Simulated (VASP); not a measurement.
# Na2PbSe (P-6m2) in VASP: single point with PBE

Aim: the single point of Na2PbSe with PBE.

All numbers are computed with VASP 6.6.1; they aren't measurements. Logs are shortened: lines on timing, memory, paths and dates and some standing lists are left out, and cuts for length are marked.

## Step 1: The cell of the first run

Symmetry: P-6m2, No. 187, hexagonal system. The conventional cell has a = 3.727 Å, b = 3.727 Å, c = 9.551 Å, α = 90.00°, β = 90.00°, γ = 120.00°. Within 3.8 Å of Na (site symmetry 3m) lie 3 Se at 2.82 Å and 3 Pb at 3.65 Å and 7 Na at 3.66 to 3.73 Å. Within 4.8 Å of Pb (site symmetry -6m2) lie 6 Na at 3.65 Å and 6 Pb at 3.73 Å and 2 Se at 4.78 Å. Within 3.8 Å of Se (site symmetry -6m2) lie 6 Na at 2.82 Å and 6 Se at 3.73 Å.

The cell was generated, and may not be a known phase.

## Step 2: Single point, PBE

Input file INCAR:

```
  PREC = Accurate
  ENCUT = 500
  EDIFF = 1E-6
  ISMEAR = 0
  SIGMA = 0.2
  LREAL = F
  LASPH = T
  NELM = 120
  ALGO = Normal
  ISIF = 2
  LWAVE = F
  LCHARG = F
  GGA = PE
  NBANDS = 25
  GGA_COMPAT = F
```

Input file KPOINTS:

```
Automatic mesh
0
Gamma
  6 6 3
```

Input file POSCAR:

```
Na2PbSe
1.0
    3.7271045782     -0.0000000030      0.0000000000
   -1.8635522865      3.2277672488      0.0000000000
    0.0000000000      0.0000000000      9.5506793836
Na Pb Se
2 1 1
Direct
    0.0000000000      0.0000000000      0.6916039556
    0.0000000000      0.0000000000      0.3083960444
    0.6666666667      0.3333333333      0.0000000000
    0.6666666667      0.3333333333      0.5000000000
```

Potentials or basis: VASP PAW PBE potentials, release 64 (Na_pv, Pb_d, Se).

Launch:

```console
cat potpaw_PBE.64/Na_pv/POTCAR potpaw_PBE.64/Pb_d/POTCAR potpaw_PBE.64/Se/POTCAR > POTCAR
mpirun -np 1 vasp_std > vasp.out
```

OUTCAR:

```text
PREC = Accurate
   ENCUT = 500
   EDIFF = 1E-6
   ISMEAR = 0
   LREAL = F
   LASPH = T
   NELM = 120
   ISIF = 2
   GGA = PE

 ion  position               nearest neighbor table
   1  0.000  0.000  0.692-
   2  0.000  0.000  0.308-
   3  0.667  0.333  0.000-
   4  0.667  0.333  0.500-

  LATTYP: Found a hexagonal cell.
 ALAT       =     3.7271045782
 C/A-ratio  =     2.5624929978

  Lattice vectors:

 A1 = (   3.7271045782,  -0.0000000030,   0.0000000000)
 A2 = (  -1.8635522865,   3.2277672488,   0.0000000000)
 A3 = (   0.0000000000,   0.0000000000,   9.5506793836)

Analysis of symmetry for initial positions (statically):
=====================================================================
 Subroutine PRICEL returns:
 Original cell was already a primitive cell.

 Routine SETGRP: Setting up the symmetry group for a
 hexagonal supercell.

 Subroutine GETGRP returns: Found 12 space group operations
 (whereof 12 operations were pure point group operations)
 out of a pool of 24 trial point group operations.

The static configuration has the point symmetry D_3h.

Analysis of symmetry for dynamics (positions and initial velocities):
=====================================================================
 Subroutine PRICEL returns:
 Original cell was already a primitive cell.

 Routine SETGRP: Setting up the symmetry group for a
 hexagonal supercell.

 Subroutine GETGRP returns: Found 12 space group operations
 (whereof 12 operations were pure point group operations)
 out of a pool of 24 trial point group operations.

The dynamic configuration has the point symmetry D_3h.

 Subroutine INISYM returns: Found 12 space group operations
 (whereof 12 operations are pure point group operations),
 and found     1 'primitive' translations

----------------------------------------------------------------------------------------

                                     Primitive cell

  volume of cell :     114.8968

  direct lattice vectors                    reciprocal lattice vectors
     3.727104578 -0.000000003  0.000000000     0.268304787  0.154905841  0.000000000
    -1.863552287  3.227767249  0.000000000     0.000000000  0.309811682  0.000000000
     0.000000000  0.000000000  9.550679384     0.000000000  0.000000000  0.104704593

  length of vectors
     3.727104578  3.727104578  9.550679384     0.309811682  0.309811682  0.104704593

  position of ions in fractional coordinates (direct lattice)
     0.000000000  0.000000000  0.691603956
     0.000000000  0.000000000  0.308396044
     0.666666667  0.333333333  0.000000000
     0.666666667  0.333333333  0.500000000

  ion indices of the primitive-cell ions
   primitive index   ion index
                 1           1
                 2           2
                 3           3
                 4           4

----------------------------------------------------------------------------------------

 KPOINTS: Automatic mesh

Automatic generation of k-mesh.
 Grid dimensions read from file:
 generate k-points for:    6    6    3

 Generating k-lattice:

  Cartesian coordinates                     Fractional coordinates (reciprocal lattice)
     0.044717465  0.025817640  0.000000000     0.166666667  0.000000000  0.000000000
     0.000000000  0.051635280  0.000000000     0.000000000  0.166666667  0.000000000
     0.000000000  0.000000000  0.034901531     0.000000000  0.000000000  0.333333333

  Length of vectors
     0.051635280  0.051635280  0.034901531

  Shift w.r.t. Gamma in fractional coordinates (k-lattice)
     0.000000000  0.000000000  0.000000000

 Subroutine IBZKPT returns following result:
 ===========================================

 Found     14 irreducible k-points:

 Following reciprocal coordinates:
            Coordinates               Weight
  0.000000  0.000000  0.000000      1.000000
  0.166667 -0.000000  0.000000      6.000000
  0.333333  0.000000  0.000000      6.000000
  0.500000  0.000000  0.000000      3.000000
  0.166667  0.166667  0.000000      6.000000
  0.333333  0.166667  0.000000     12.000000
  0.333333  0.333333  0.000000      2.000000
  0.000000  0.000000  0.333333      2.000000
  0.166667 -0.000000  0.333333     12.000000
  0.333333  0.000000  0.333333     12.000000
  0.500000  0.000000  0.333333      6.000000
  0.166667  0.166667  0.333333     12.000000
  0.333333  0.166667  0.333333     24.000000
  0.333333  0.333333  0.333333      4.000000
   k-points           NKPTS =     14   k-points in BZ     NKDIM =     14   number of bands    NBANDS=     25
   number of dos      NEDOS =    301   number of ions     NIONS =      4
   total plane-waves  NPLWV =  54880
   dimension x,y,z NGX =    28 NGY =   28 NGZ =   70
   dimension x,y,z NGXF=    56 NGYF=   56 NGZF=  140
   ions per type =               2   1   1
   NGX,Y,Z   is equivalent  to a cutoff of  12.49, 12.49, 12.18 a.u.
   NGXF,Y,Z  is equivalent  to a cutoff of  24.98, 24.98, 24.37 a.u.
 SYSTEM =  unknown system
   PREC   = accura    normal or accurate (medium, high low for compatibility)
   ISTART =      0    job   : 0-new  1-cont  2-samecut
   ICHARG =      2    charge: 1-file 2-atom 10-const
   ISPIN  =      1    spin polarized calculation?
   LNONCOLLINEAR =      F non collinear calculations
   LSORBIT =      F    spin-orbit coupling
   LASPH  =      T    aspherical Exc in radial PAW
   ENCUT  =  500.0 eV  36.75 Ry    6.06 a.u.   6.80  6.80 17.41*2*pi/ulx,y,z
   NELM   =    120;   NELMIN=  2; NELMDL= -5     # of ELM steps
   EDIFF  = 0.1E-05   stopping-criterion for ELM
   LREAL  =      F    real-space projection
   EDIFFG = 0.1E-04   stopping-criterion for IOM
   NSW    =      0    number of steps for IOM
   IBRION =     -1    ionic relax: 0-MD 1-quasi-New 2-CG
   NFREE  =      0    steps in history (QN), initial steepest desc. (CG)
   ISIF   =      2    stress and relaxation
   ISYM   =      2    0-nonsym 1-usesym 2-fastsym
   POTIM  = 0.5000    time-step for ionic-motion
   TEBEG  =    0.0;   TEEND  =   0.0 temperature during run
   PSTRESS=    0.0 pullay stress
   NELECT =      34.0000    total number of electrons
   NUPDOWN=      -1.0000    fix difference up-down
   EMIN   =  10.00;   EMAX   =-10.00  energy-range for DOS
   EFERMI =   0.00;   METHOD = LEGACY
   ISMEAR =     0;   SIGMA  =   0.20  broadening in eV -4-tet -1-fermi 0-gaus
   EFERMI_NEDOS =   21; number of points for ismear=-14 and -15
   IALGO  =     38    algorithm
   IMIX   =      4    mixing-type and parameters
     AMIX     =   0.40;   BMIX     =  1.00
     AMIX_MAG =   1.60;   BMIX_MAG =  1.00
  volume/ion in A,a.u.               =      28.72       193.84
  Fermi-wavevector in a.u.,A,eV,Ry     =   1.090934  2.061566 16.192795  1.190137
  Thomas-Fermi vector in A             =   2.227169
   LORBIT       =      0    0 simple, 1 ext, 2 COOP (PROOUT), +10 PAW based schemes
   GGA     = PE    functional components
   LHFCALC =     F    Hartree Fock is set to
   AEXX    =    0.0000 exact exchange contribution
   IVDW    =     0    specifies the selected vdW correction
   LEPSILON=     F    determine dielectric tensor
   LRPA    =     F    only Hartree local field effects (RPA)
 non-spin polarized calculation
 Gauss-broadening in eV      SIGMA  =   0.20
  energy-cutoff  :      500.00
  volume of cell :      114.90
 maximum number of plane-waves:      2937
 NGX is ok and might be reduce to    28
   NGX = 13   NGY = 13   NGZ = 35

 number of electron      34.0000001 magnetization

 Free energy of the ion-electron system (eV)
  ---------------------------------------------------
  ext. energy  EPLUGINS =         0.00000000
  ---------------------------------------------------
  free energy    TOTEN  =       -11.19991176 eV

  energy without entropy =      -11.14801201  energy(sigma->0) =      -11.17396188

 E-fermi :   2.5076     XC(G=0):  -8.3175

 val. band max:        2.4518387966   @ k =   0.3333   0.0000   0.3333
 cond. band min:       2.6148216174   @ k =   0.1667   0.1667   0.3333
 fundamental gap:      0.1629828208
 Fermi energy:         2.5076264631

 k-point     1 :       0.0000    0.0000    0.0000
  band No.  band energies     occupation
      1     -21.1742      2.00000
      2     -21.1686      2.00000
      3     -21.1686      2.00000
      4     -21.1671      2.00000
      5     -21.1671      2.00000
      6     -21.1558      2.00000
[... 17 lines left out ...]
     24      12.0240      0.00000
     25      12.0240      0.00000

 k-point     2 :       0.1667   -0.0000    0.0000
  band No.  band energies     occupation
      1     -21.1778      2.00000
      2     -21.1749      2.00000
      3     -21.1712      2.00000
      4     -21.1705      2.00000
      5     -21.1689      2.00000
      6     -21.1545      2.00000
[... 17 lines left out ...]
     24      10.8700      0.00000
     25      11.2599      0.00000

 k-point     3 :       0.3333    0.0000    0.0000
  band No.  band energies     occupation
      1     -21.1940      2.00000
      2     -21.1903      2.00000
      3     -21.1743      2.00000
      4     -21.1725      2.00000
      5     -21.1673      2.00000
      6     -21.1521      2.00000
[... 17 lines left out ...]
     24       9.4254      0.00000
     25      10.2238      0.00000

 k-point     4 :       0.5000    0.0000    0.0000
  band No.  band energies     occupation
      1     -21.2023      2.00000
      2     -21.1980      2.00000
      3     -21.1762      2.00000
      4     -21.1743      2.00000
      5     -21.1652      2.00000
      6     -21.1508      2.00000
[... 17 lines left out ...]
     24       8.7892      0.00000
     25       9.0534      0.00000
[... 197 lines left out ...]
 k-point    12 :       0.1667    0.1667    0.3333
  band No.  band energies     occupation
      1     -21.1884      2.00000
      2     -21.1850      2.00000
      3     -21.1749      2.00000
      4     -21.1730      2.00000
      5     -21.1682      2.00000
      6     -21.1527      2.00000
[... 17 lines left out ...]
     24       9.8146      0.00000
     25      10.7819      0.00000

 k-point    13 :       0.3333    0.1667    0.3333
  band No.  band energies     occupation
      1     -21.1980      2.00000
      2     -21.1941      2.00000
      3     -21.1805      2.00000
      4     -21.1783      2.00000
      5     -21.1652      2.00000
      6     -21.1508      2.00000
[... 17 lines left out ...]
     24       9.7613      0.00000
     25      10.1439      0.00000

 k-point    14 :       0.3333    0.3333    0.3333
  band No.  band energies     occupation
      1     -21.1938      2.00000
      2     -21.1898      2.00000
      3     -21.1897      2.00000
      4     -21.1873      2.00000
      5     -21.1641      2.00000
      6     -21.1502      2.00000
[... 17 lines left out ...]
     24       8.6128      0.00000
     25      10.6467      0.00000

------------------------ aborting loop because EDIFF is reached ----------------------------------------

  FORCE on cell =-STRESS in cart. coord.  units (eV):
  Direction    XX          YY          ZZ          XY          YZ          ZX
  --------------------------------------------------------------------------------------
  -------------------------------------------------------------------------------------
  Total        0.0665558      0.0665558      0.2533622      0.0000000      0.0000000      0.0000000
  in kB        0.9280862      0.9280862      3.5330054      0.0000000      0.0000000      0.0000000
  external PRESSURE =       1.7963926 kB  Pullay stress =       0.0000000 kB

 VOLUME and BASIS-vectors are now :
 -----------------------------------------------------------------------------
  energy-cutoff  :      500.00
  volume of cell :      114.90
      direct lattice vectors                 reciprocal lattice vectors
     3.727104578 -0.000000003  0.000000000     0.268304787  0.154905841  0.000000000
    -1.863552287  3.227767249  0.000000000     0.000000000  0.309811682  0.000000000
     0.000000000  0.000000000  9.550679384     0.000000000  0.000000000  0.104704593

 POSITION                                       TOTAL-FORCE (eV/Angst)
 -----------------------------------------------------------------------------------
      0.00000      0.00000      6.60529         0.000000     -0.000000     -0.014684
      0.00000      0.00000      2.94539         0.000000     -0.000000      0.014684
      1.86355      1.07592      0.00000        -0.000000      0.000000      0.000000
      1.86355      1.07592      4.77534         0.000000     -0.000000      0.000000
 -----------------------------------------------------------------------------------
    total drift:                                0.000000     -0.000000      0.000000

  FREE ENERGIE OF THE ION-ELECTRON SYSTEM (eV)
  ---------------------------------------------------
  free  energy   TOTEN  =       -11.1999117573 eV

  energy  without entropy=      -11.1480120092  energy(sigma->0) =      -11.17396188
```

Wall time 45 s (1 thread of Intel Xeon 8481C, shared host); peak memory 0.24 GiB.

What came out:

```
Free energy            : -11.1999 eV
Pressure               : 0.2 GPa
Largest force          : 0.015 eV/Å
Band gap on the k mesh : zero (bands 17 and 18 overlap by 1.83 eV)
```

Forces in eV/Å, atoms in the order of the input:
```
Na   0.000  0.000 -0.015
Na   0.000  0.000  0.015
Pb   0.000  0.000  0.000
Se   0.000  0.000  0.000
```

Levels at points of the mesh, in eV from the Fermi level:
| k point | band 14 | band 15 | band 16 | band 17 | band 18 | band 19 | band 20 | band 21 |
| --- | --- | --- | --- | --- | --- | --- | --- | --- |
| (0.00, 0.00, 0.00) | -3.42 | -1.34 | 0.62 | 0.62 | 1.20 | 5.20 | 5.20 | 6.17 |
| (0.50, 0.00, 0.00) | -3.15 | -2.55 | -1.77 | -0.24 | 0.58 | 2.48 | 2.85 | 4.01 |

Caveat: spin-orbit coupling is left out, which moves the levels of the heavy elements.

The gap in the log of VASP goes by the Fermi energy; the results here count the filled bands.